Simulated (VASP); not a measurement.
# PbS (P-6m2) in VASP: notebook

Aim: see how the results for PbS move with the level of theory and the settings. Levels: PBE+D3(BJ), PBE+D4, PBE. Tasks: single point, relaxation of cell and atoms.

All numbers are computed with VASP 6.6.1; they aren't measurements. Logs are shortened: lines on timing, memory, paths and dates and some standing lists are left out, and cuts for length are marked.

### 1 The cell of the first run

The structure is hexagonal, space group P-6m2 (No. 187). Conventional cell: a = 4.011 Å, b = 4.011 Å, c = 3.769 Å, α = 90.00°, β = 90.00°, γ = 120.00°. Pb (site symmetry -6m2) has 6 S at 2.99 Å and 2 Pb at 3.77 Å within 3.9 Å. Within 3.9 Å of S (site symmetry -6m2) lie 6 Pb at 2.99 Å and 2 S at 3.77 Å.

### 2 Single point, PBE+D3(BJ)

INCAR

```
  PREC = Accurate
  ENCUT = 520
  EDIFF = 1E-7
  ISMEAR = -1
  SIGMA = 0.05
  LREAL = F
  LASPH = T
  NELM = 100
  ALGO = Normal
  ISIF = 2
  LWAVE = F
  LCHARG = F
  GGA = PE
  IVDW = 12
  NBANDS = 17
```

KPOINTS

```
regular mesh
0
Gamma
  8 8 7
```

POSCAR

```
PbS
1.0
    4.0112090770      0.0000000000      0.0000000000
   -2.0056045385      3.4738089606      0.0000000000
    0.0000000000      0.0000000000      3.7686331393
Pb S
1 1
Direct
    0.0000000000      0.0000000000      0.0000000000
    0.6666666667      0.3333333333      0.5000000000
```

Potentials or basis: VASP PAW PBE potentials, release 64 (Pb_d, S).

Run with:

```sh
$ cat potpaw_PBE.64/Pb_d/POTCAR potpaw_PBE.64/S/POTCAR > POTCAR
$ mpirun -np 1 vasp_std > vasp.out
```

OUTCAR:

```text
PREC = Accurate
   ENCUT = 520
   EDIFF = 1E-7
   ISMEAR = -1
   LREAL = F
   LASPH = T
   NELM = 100
   ISIF = 2
   GGA = PE
   IVDW = 12
 IVDW          = 12

 ion  position               nearest neighbor table
   1  0.000  0.000  0.000-   2 2.99   2 2.99   2 2.99   2 2.99   2 2.99   2 2.99
   2  0.667  0.333  0.500-   1 2.99   1 2.99   1 2.99   1 2.99   1 2.99   1 2.99

  LATTYP: Found a hexagonal cell.
 ALAT       =     4.0112090770
 C/A-ratio  =     0.9395254815

  Lattice vectors:

 A1 = (   4.0112090770,   0.0000000000,   0.0000000000)
 A2 = (  -2.0056045385,   3.4738089606,   0.0000000000)
 A3 = (   0.0000000000,   0.0000000000,   3.7686331393)

Analysis of symmetry for initial positions (statically):
=====================================================================
 Subroutine PRICEL returns:
 Original cell was already a primitive cell.

 Routine SETGRP: Setting up the symmetry group for a
 hexagonal supercell.

 Subroutine GETGRP returns: Found 12 space group operations
 (whereof 12 operations were pure point group operations)
 out of a pool of 24 trial point group operations.

The static configuration has the point symmetry D_3h.

Analysis of symmetry for dynamics (positions and initial velocities):
=====================================================================
 Subroutine PRICEL returns:
 Original cell was already a primitive cell.

 Routine SETGRP: Setting up the symmetry group for a
 hexagonal supercell.

 Subroutine GETGRP returns: Found 12 space group operations
 (whereof 12 operations were pure point group operations)
 out of a pool of 24 trial point group operations.

The dynamic configuration has the point symmetry D_3h.

 Subroutine INISYM returns: Found 12 space group operations
 (whereof 12 operations are pure point group operations),
 and found     1 'primitive' translations

----------------------------------------------------------------------------------------

                                     Primitive cell

  volume of cell :      52.5128

  direct lattice vectors                    reciprocal lattice vectors
     4.011209077  0.000000000  0.000000000     0.249301390  0.143934225  0.000000000
    -2.005604539  3.473808961  0.000000000     0.000000000  0.287868450  0.000000000
     0.000000000  0.000000000  3.768633139     0.000000000  0.000000000  0.265348195

  length of vectors
     4.011209077  4.011209077  3.768633139     0.287868450  0.287868450  0.265348195

  position of ions in fractional coordinates (direct lattice)
     0.000000000  0.000000000  0.000000000
     0.666666667  0.333333333  0.500000000

  ion indices of the primitive-cell ions
   primitive index   ion index
                 1           1
                 2           2

----------------------------------------------------------------------------------------

 KPOINTS: regular mesh

Automatic generation of k-mesh.
 Grid dimensions read from file:
 generate k-points for:    8    8    7

 Generating k-lattice:

  Cartesian coordinates                     Fractional coordinates (reciprocal lattice)
     0.031162674  0.017991778  0.000000000     0.125000000  0.000000000  0.000000000
     0.000000000  0.035983556  0.000000000     0.000000000  0.125000000  0.000000000
     0.000000000  0.000000000  0.037906885     0.000000000  0.000000000  0.142857143

  Length of vectors
     0.035983556  0.035983556  0.037906885

  Shift w.r.t. Gamma in fractional coordinates (k-lattice)
     0.000000000  0.000000000  0.000000000

 Subroutine IBZKPT returns following result:
 ===========================================

 Found     40 irreducible k-points:

 Following reciprocal coordinates:
            Coordinates               Weight
  0.000000  0.000000  0.000000      1.000000
  0.125000  0.000000  0.000000      6.000000
  0.250000  0.000000  0.000000      6.000000
  0.375000  0.000000  0.000000      6.000000
  0.500000  0.000000  0.000000      3.000000
  0.125000  0.125000  0.000000      6.000000
[... 16 lines left out ...]
  0.250000  0.000000  0.285714     12.000000
  0.375000  0.000000  0.285714     12.000000
 [... further k-points ...]
   k-points           NKPTS =     40   k-points in BZ     NKDIM =     40   number of bands    NBANDS=     17
   number of dos      NEDOS =    301   number of ions     NIONS =      2
   total plane-waves  NPLWV =  25200
   dimension x,y,z NGX =    30 NGY =   30 NGZ =   28
   dimension x,y,z NGXF=    60 NGYF=   60 NGZF=   56
   ions per type =               1   1
   NGX,Y,Z   is equivalent  to a cutoff of  12.43, 12.43, 12.35 a.u.
   NGXF,Y,Z  is equivalent  to a cutoff of  24.87, 24.87, 24.70 a.u.
 SYSTEM =  unknown system
   PREC   = accura    normal or accurate (medium, high low for compatibility)
   ISTART =      0    job   : 0-new  1-cont  2-samecut
   ICHARG =      2    charge: 1-file 2-atom 10-const
   ISPIN  =      1    spin polarized calculation?
   LNONCOLLINEAR =      F non collinear calculations
   LSORBIT =      F    spin-orbit coupling
   LASPH  =      T    aspherical Exc in radial PAW
   ENCUT  =  520.0 eV  38.22 Ry    6.18 a.u.   7.46  7.46  7.01*2*pi/ulx,y,z
   NELM   =    100;   NELMIN=  2; NELMDL= -5     # of ELM steps
   EDIFF  = 0.1E-06   stopping-criterion for ELM
   LREAL  =      F    real-space projection
   EDIFFG = 0.1E-05   stopping-criterion for IOM
   NSW    =      0    number of steps for IOM
   IBRION =     -1    ionic relax: 0-MD 1-quasi-New 2-CG
   NFREE  =      0    steps in history (QN), initial steepest desc. (CG)
   ISIF   =      2    stress and relaxation
   ISYM   =      2    0-nonsym 1-usesym 2-fastsym
   POTIM  = 0.5000    time-step for ionic-motion
   TEBEG  =    0.0;   TEEND  =   0.0 temperature during run
   PSTRESS=    0.0 pullay stress
   NELECT =      20.0000    total number of electrons
   NUPDOWN=      -1.0000    fix difference up-down
   EMIN   =  10.00;   EMAX   =-10.00  energy-range for DOS
   EFERMI =   0.00;   METHOD = LEGACY
   ISMEAR =    -1;   SIGMA  =   0.05  broadening in eV -4-tet -1-fermi 0-gaus
   EFERMI_NEDOS =   21; number of points for ismear=-14 and -15
   IALGO  =     38    algorithm
   IMIX   =      4    mixing-type and parameters
     AMIX     =   0.40;   BMIX     =  1.00
     AMIX_MAG =   1.60;   BMIX_MAG =  1.00
  volume/ion in A,a.u.               =      26.26       177.19
  Fermi-wavevector in a.u.,A,eV,Ry     =   1.186670  2.242480 19.159515  1.408185
  Thomas-Fermi vector in A             =   2.322837
   LORBIT       =      0    0 simple, 1 ext, 2 COOP (PROOUT), +10 PAW based schemes
   GGA     = PE    functional components
   LHFCALC =     F    Hartree Fock is set to
   AEXX    =    0.0000 exact exchange contribution
   IVDW    =    12    specifies the selected vdW correction
   LEPSILON=     F    determine dielectric tensor
   LRPA    =     F    only Hartree local field effects (RPA)
 non-spin polarized calculation
  energy-cutoff  :      520.00
  volume of cell :       52.51
 maximum number of plane-waves:      1430
 NGX is ok and might be reduce to    30
   NGX = 15   NGY = 15   NGZ = 15

 number of electron      20.0000003 magnetization

 Free energy of the ion-electron system (eV)
  ---------------------------------------------------
  ext. energy  EPLUGINS =         0.00000000
  ---------------------------------------------------
  free energy    TOTEN  =        -8.50741874 eV

  energy without entropy =       -8.50471574  energy(sigma->0) =       -8.50606724

 E-fermi :   5.6034     XC(G=0):  -9.6497

 val. band max:        5.4653078739   @ k =   0.0000   0.0000   0.4286
 cond. band min:       5.6302473589   @ k =   0.3750   0.2500   0.0000
 fundamental gap:      0.1649394850
 Fermi energy:         5.6034167402

 k-point     1 :       0.0000    0.0000    0.0000
  band No.  band energies     occupation
      1     -11.2351      2.00000
      2     -11.2155      2.00000
      3     -11.2155      2.00000
      4     -11.1021      2.00000
      5     -11.1021      2.00000
      6      -7.7839      2.00000
[... 9 lines left out ...]
     16      16.9152      0.00000
     17      17.0386      0.00000

 k-point     2 :       0.1250    0.0000    0.0000
  band No.  band energies     occupation
      1     -11.2309      2.00000
      2     -11.2192      2.00000
      3     -11.2043      2.00000
      4     -11.1081      2.00000
      5     -11.1033      2.00000
      6      -7.6520      2.00000
[... 9 lines left out ...]
     16      16.0206      0.00000
     17      16.6034      0.00000

 k-point     3 :       0.2500    0.0000    0.0000
  band No.  band energies     occupation
      1     -11.2395      2.00000
      2     -11.2096      2.00000
      3     -11.1769      2.00000
      4     -11.1226      2.00000
      5     -11.1065      2.00000
      6      -7.2882      2.00000
[... 9 lines left out ...]
     16      16.3334      0.00000
     17      16.8503      0.00000

 k-point     4 :       0.3750    0.0000    0.0000
  band No.  band energies     occupation
      1     -11.2538      2.00000
      2     -11.1946      2.00000
      3     -11.1493      2.00000
      4     -11.1370      2.00000
      5     -11.1096      2.00000
      6      -6.8238      2.00000
[... 9 lines left out ...]
     16      16.7169      0.00000
     17      16.7248      0.00000
[... 343 lines left out ...]
      1     -11.2135      2.00000
      2     -11.1989      2.00000
      3     -11.1522      2.00000
      4     -11.1441      2.00000
      5     -11.1341      2.00000
      6      -7.0721      2.00000
[... 9 lines left out ...]
     16      14.6538      0.00000
     17      15.3666      0.00000

 k-point    23 :       0.2500    0.0000    0.2857
  band No.  band energies     occupation
      1     -11.2256      2.00000
      2     -11.1740      2.00000
      3     -11.1728      2.00000
      4     -11.1384      2.00000
      5     -11.1332      2.00000
      6      -6.7500      2.00000
[... 9 lines left out ...]
     16      14.8486      0.00000
     17      16.7185      0.00000

 k-point    24 :       0.3750    0.0000    0.2857
  band No.  band energies     occupation
      1     -11.2414      2.00000
      2     -11.1983      2.00000
      3     -11.1477      2.00000
      4     -11.1414      2.00000
      5     -11.1150      2.00000
      6      -6.3677      2.00000
[... 9 lines left out ...]
     16      16.2413      0.00000
     17      17.9568      0.00000

 [... further k-points ...]

------------------------ aborting loop because EDIFF is reached ----------------------------------------

 Edisp (eV)   -0.68925

 E8    (eV) :    -0.3103

  FORCE on cell =-STRESS in cart. coord.  units (eV):
  Direction    XX          YY          ZZ          XY          YZ          ZX
  --------------------------------------------------------------------------------------
  -------------------------------------------------------------------------------------
  Total      -0.02141    -0.02141    -0.02368     0.00000    -0.00000     0.00000
  in kB      -0.65309    -0.65309    -0.72262     0.00000    -0.00000     0.00000
  external pressure =       -0.68 kB  Pullay stress =        0.00 kB

 VOLUME and BASIS-vectors are now :
 -----------------------------------------------------------------------------
  energy-cutoff  :      520.00
  volume of cell :       52.51
      direct lattice vectors                 reciprocal lattice vectors
     4.011209077  0.000000000  0.000000000     0.249301390  0.143934225  0.000000000
    -2.005604539  3.473808961  0.000000000     0.000000000  0.287868450  0.000000000
     0.000000000  0.000000000  3.768633139     0.000000000  0.000000000  0.265348195

 POSITION                                       TOTAL-FORCE (eV/Angst)
 -----------------------------------------------------------------------------------
      0.00000      0.00000      0.00000        -0.000000      0.000000      0.000000
      2.00560      1.15794      1.88432         0.000000     -0.000000      0.000000
 -----------------------------------------------------------------------------------
    total drift:                               -0.000000      0.000000      0.000000

  FREE ENERGIE OF THE ION-ELECTRON SYSTEM (eV)
  ---------------------------------------------------
  free  energy   TOTEN  =        -9.1966654401 eV

  energy  without entropy=       -9.1939624466  energy(sigma->0) =       -9.19531394
```

Wall time 26 s (1 thread of Intel Xeon Platinum 8488C (Sapphire Rapids), shared host); peak memory 0.19 GiB.

What came out:

```
Free energy                : -9.1967 eV
Pressure                   : -0.1 GPa
Dispersion energy per atom : -0.345 eV
```

Caveat: spin-orbit coupling is left out, which moves the levels of the heavy elements; pairwise dispersion overbinds metals, which lowers pressure and volume.

### 3 Single point, PBE+D4

INCAR

```
SYSTEM = PbS
ALGO = Normal
EDIFF = 1E-6
ENCUT = 520
GGA = PE
ISIF = 2
ISMEAR = -1
IVDW = 13
LASPH = .True.
LCHARG = .True.
LELF = .True.
LREAL = .False.
LVHAR = .True.
LWAVE = .False.
NBANDS = 17
NELM = 80
PREC = Accurate
SIGMA = 0.05
```

KPOINTS

```
k-points
0
Gamma
  8 8 7
  0 0 0
```

POSCAR

```
PbS
1.0
    4.0121391765      0.0000000000      0.0000000000
   -2.0060695882      3.4746144504      0.0000000000
    0.0000000000      0.0000000000      3.7713767216
Pb S
1 1
Direct
    0.0000000000      0.0000000000      0.0000000000
    0.6666666667      0.3333333333      0.5000000000
```

Potentials or basis: VASP PAW PBE potentials, release 64 (Pb_d, S).

Run with:

```sh
$ cat potpaw_PBE.64/Pb_d/POTCAR potpaw_PBE.64/S/POTCAR > POTCAR
$ mpirun -np 1 vasp_std > vasp.out
```

Run time: 25 s. Hardware: 1 thread of Intel Xeon Platinum 8488C (Sapphire Rapids), shared host; peak memory 0.18 GiB.

Results (log left out):

* Free energy: -9.2581 eV
* Pressure: -0.1 GPa
* Dispersion energy per atom: -0.375 eV

Levels at points of the mesh, in eV from the Fermi level:
```csv
k point,band 6,band 7,band 8,band 9,band 10,band 11,band 12,band 13,band 14,band 15
"(0.00, 0.00, 0.00)",-13.38,-6.29,-2.34,-1.66,-1.66,3.66,3.66,5.21,6.80,7.32
"(0.50, 0.00, 0.00)",-12.18,-8.50,-2.74,-1.78,-1.26,1.96,3.96,5.38,5.53,11.06
```

Caveat: spin-orbit coupling is left out, which moves the levels of the heavy elements; pairwise dispersion overbinds metals, which lowers pressure and volume.

### 4 Single point, PBE

This run uses another cell than the first one, of 27.44 Å³/atom, 1.045 times its volume.

INCAR

```
  PREC = Accurate
  ENCUT = 520
  EDIFF = 1E-6
  ISMEAR = 0
  SIGMA = 0.027000000000000003
  LREAL = False
  LASPH = True
  NELM = 60
  ALGO = Normal
  ISIF = 2
  LWAVE = False
  LCHARG = False
  GGA = PE
  NBANDS = 17
```

KPOINTS

```
regular mesh
0
Gamma
  8 8 7
```

POSCAR

```
PbS
1.0
    4.0896976867      0.0000000000      0.0000000000
   -2.0448488433      3.5417820905      0.0000000000
    0.0000000000      0.0000000000      3.7881670000
Pb S
1 1
Direct
    0.0000000000      0.0000000000      0.0000000000
    0.6666666667      0.3333333333      0.5000000000
```

Run with:

```sh
$ cat potpaw_PBE.64/Pb_d/POTCAR potpaw_PBE.64/S/POTCAR > POTCAR
$ mpirun -np 1 vasp_std > vasp.out
```

It took 22 s on 1 thread of Intel Xeon Platinum 8488C (Sapphire Rapids), shared host; peak memory 0.18 GiB.

Results (log left out):

```yaml
Free_energy: -8.5228 eV
Pressure: 0.0 GPa
Band_gap_on_the_k_mesh: 0.21 eV, indirect (least direct gap 1.65 eV)
```

Levels at points of the mesh, in eV from the valence-band top:
```csv
k point,band 7,band 8,band 9,band 10,band 11,band 12,band 13,band 14
"(0.00, 0.00, 0.00)",-6.37,-2.06,-1.58,-1.58,3.55,3.55,5.36,6.59
"(0.50, 0.00, 0.00)",-8.37,-2.59,-1.70,-1.08,2.01,4.03,5.35,5.50
```

Caveat: spin-orbit coupling is left out, which moves the levels of the heavy elements. A k mesh can miss the band edges.

### 5 Relaxation of cell and atoms, PBE+D3(BJ)

This run uses another cell than the first one, of 27.44 Å³/atom, 1.045 times its volume.

INCAR

```
PREC = Accurate
ENCUT = 600
EDIFF = 1E-7
ISMEAR = -1
SIGMA = 0.05
LREAL = F
LASPH = T
NELM = 100
ALGO = Normal
ISIF = 3
LWAVE = F
LCHARG = F
GGA = PE
IVDW = 12
IBRION = 2
NSW = 60
EDIFFG = -0.01
```

KPOINTS is that of step 4.

POSCAR is that of step 4.

Run with:

```sh
$ cat potpaw_PBE.64/Pb_d/POTCAR potpaw_PBE.64/S/POTCAR > POTCAR
$ mpirun -np 1 vasp_std > vasp.out
```

Run time: 80 s. Hardware: 1 thread of Intel Xeon Platinum 8488C (Sapphire Rapids), shared host; peak memory 0.23 GiB.

The run converged. Its results:

* Free energy: -9.1970 eV
* Relaxed volume: 26.26 Å³/atom
* Relaxed cell: a = 4.012 Å, b = 4.012 Å, c = 3.768 Å, α = 90.00°, β = 90.00°, γ = 120.00°
* Space group after relaxing (to 0.05 Å): P-6m2 (No. 187)
* Energy gained by relaxing: 7.4 meV/atom
* Ionic steps: 5
* Pressure after relaxing: 0.0 GPa
* Dispersion energy per atom: -0.345 eV

The path:
```csv
step,energy change (eV),largest force (eV/Å),pressure (GPa),volume (Å³)
1,0.0000,0.0000,-1.96,54.87
2,-0.0129,0.0000,0.46,52.25
3,-0.0136,0.0000,0.01,52.70
4,-0.0146,0.0000,0.00,52.61
5,-0.0149,0.0000,-0.01,52.52
```

Final structure:
```cif
data_structure
_symmetry_space_group_name_H-M 'P 1'
_symmetry_Int_Tables_number 1
_cell_length_a 4.0116
_cell_length_b 4.0116
_cell_length_c 3.7683
_cell_angle_alpha 90.000
_cell_angle_beta 90.000
_cell_angle_gamma 120.000
_cell_volume 52.52
loop_
_atom_site_label
_atom_site_type_symbol
_atom_site_fract_x
_atom_site_fract_y
_atom_site_fract_z
_atom_site_occupancy
Pb1 Pb 0.00000 0.00000 0.00000 1
S1 S 0.66667 0.33333 0.50000 1
```

Levels at points of the mesh, in eV from the Fermi level:
```tsv
k point	band 8	band 9	band 10	band 11	band 12	band 13
(0.00, 0.00, 0.00)	-2.34	-1.67	-1.67	3.65	3.65	5.21
(0.50, 0.00, 0.00)	-2.75	-1.78	-1.26	1.97	3.97	5.38
```

Caveat: spin-orbit coupling is left out, which moves the levels of the heavy elements; pairwise dispersion overbinds metals, which lowers pressure and volume.

### 6 The runs side by side

```csv
task,level,cell,cutoff (eV),smearing,pressure (GPa)
single point,PBE+D3(BJ),"a = 4.011, b = 4.011, c = 3.769 Å, angles 90.0, 90.0, 120.0°, 2 atoms",520,fermi-dirac 0.05 eV,-0.1
single point,PBE+D4,"a = 4.012, b = 4.012, c = 3.771 Å, angles 90.0, 90.0, 120.0°, 2 atoms",520,fermi-dirac 0.05 eV,-0.1
single point,PBE,"a = 4.090, b = 4.090, c = 3.788 Å, angles 90.0, 90.0, 120.0°, 2 atoms",520,gaussian 0.027 eV,0.0
relaxation of cell and atoms,PBE+D3(BJ),"relaxed from a = 4.090, b = 4.090, c = 3.788 Å, angles 90.0, 90.0, 120.0°, 2 atoms",600,fermi-dirac 0.05 eV,0.0
```

Alike in all rows: potentials or basis VASP PAW PBE potentials, release 64 (Pb_d, S); no spin polarisation; k mesh 8 × 8 × 7.

Caveats: spin-orbit coupling is left out, which moves the levels of the heavy elements; pairwise dispersion overbinds metals, which lowers pressure and volume (some runs).

Absolute energies hang on the potentials; compare differences alone.
